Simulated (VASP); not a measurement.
A run of VASP 6.6.1 is set up as follows.

File INCAR:

```
PREC     = Accurate       # precision mode
ENCUT    = 520            # plane-wave cutoff, eV
EDIFF    = 1E-7           # SCF threshold, eV
ISMEAR   = -1             # smearing method
SIGMA    = 0.05           # smearing width, eV
LREAL    = Auto         
LASPH    = True           # aspherical terms in the spheres
NELM     = 100            # most SCF steps
ALGO     = Normal         # electronic algorithm
ISIF     = 2              # what is computed and relaxed
LWAVE    = False          # write WAVECAR
LCHARG   = False          # write CHGCAR
GGA      = PS             # functional
NELECT   = 96.0         
NBANDS   = 66             # bands
```

The input KPOINTS:

```
Automatic mesh
0
Gamma
  1 2 1
```

Contents of POSCAR:

```
Rb8Mg4H15
1.0
    8.2671220000      0.0000000000      0.0000000000
    0.0000000000      6.3978410000      0.0000000000
    0.0000000000      0.0000000000     11.2369330000
Rb Mg H
8 4 15
Direct
    0.3074104870      0.2142285187      0.5586666753
    0.6628788108      0.3568234972      0.9858828917
    0.8047782529      0.6972977290      0.4147039054
    0.2751743593      0.7826233881     -0.0181277222
    0.4619866503      0.1864535239      0.2720226240
    0.9735673430      0.2259668535      0.2388107146
    0.5612836003      0.7518630113      0.6850534750
   -0.1162677894      0.7359201331      0.8553401538
    0.1935498230      0.2868311357      0.8790120934
    0.7745258870      0.2281550917      0.6669079543
    0.7236254648      0.8592429853      0.0995022396
    0.3342880388      0.7544732668      0.3344595896
    0.3397191913      0.4400546997      0.8244687407
    0.8622226695     -0.0364810567      0.5674502108
    0.2495427066      0.5520456041      0.4044341993
    0.9432907849      0.6887323396      0.1371904594
    0.1873203274      1.0084183086      0.3377612023
    0.2111980445     -0.0260869253      0.7906783817
    0.7321411248      0.4584202702      0.7494660687
   -0.0169224550      0.3579176163      0.8375239044
    0.5741175708      0.1340608496      0.7405846417
    1.0590263456      1.1493095874      0.0089615200
    0.5127177269      0.7056442947      0.1910752694
    0.7058320901      0.3444286909      0.4936044382
    0.3093700565      0.2843615526      0.0589395701
    0.5011659438      0.9072435529      0.4568506371
    0.5714201387      0.7762618671      0.9797157285
```

Potentials or basis: VASP PAW PBE potentials, release 64 (Rb_sv, Mg, H).

Launch:

```bash
$ cat potpaw_PBE.64/Rb_sv/POTCAR potpaw_PBE.64/Mg/POTCAR potpaw_PBE.64/H/POTCAR > POTCAR
$ mpirun -np 1 vasp_std > vasp.out
```

(1) What does it give for the largest force?

## Answers

(1) 2.544 eV/Å.

Caveat: the k points lie up to 0.76 Å⁻¹ apart; the cell carries a net charge on a neutralising background, which shifts energy and pressure; the atoms stand as in a frame of molecular dynamics; the PAW data sets were made with another functional, which shifts forces and pressure a little.

The PBEsol single point behind this (27 atoms in its input) took 4.5 min of wall time on one MPI rank of Intel Xeon Platinum 8259CL (Skylake/Cascade Lake). The host was shared with other jobs, which can slow a run.
